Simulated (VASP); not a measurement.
**KCl: single point with r2SCAN**

Crystal: KCl.

```
CELL_PARAMETERS angstrom
0.00000 3.28339 3.28339
3.28339 0.00000 3.28339
3.28339 3.28339 0.00000
ATOMIC_POSITIONS crystal
K 0.00000 0.00000 0.00000
Cl 0.50000 0.50000 0.50000
```

```yaml
Program: VASP 6.6.1
Task: single point
Functional: r2SCAN
Potentials_or_basis: VASP PAW PBE potentials, release 64 (K_sv, Cl)
Cutoff: 550 eV
k_mesh: 7 × 7 × 7
Occupations: methfessel-paxton, width 0.0105 eV
Spin: no spin polarisation
```

- Pressure: -1.8 GPa
- Band gap on the k mesh: 5.41 eV

Levels at points of the mesh, in eV from the valence-band top:
```tsv
k point	band 4	band 5	band 6	band 7	band 8	band 9	band 10	band 11	band 12	band 13
(0.00, 0.00, 0.00)	-11.29	-11.29	0.00	0.00	0.00	5.41	8.95	8.95	8.95	9.92
```

It took 110 s on 1 thread of Intel(R) Xeon(R) Processor (Emerald Rapids), with other jobs on the host, peak memory 0.22 GiB.

Caveat: the PAW data sets were made with another functional, which shifts forces and pressure a little; an odd mesh through Γ misses points on the zone boundary, where band edges can lie.
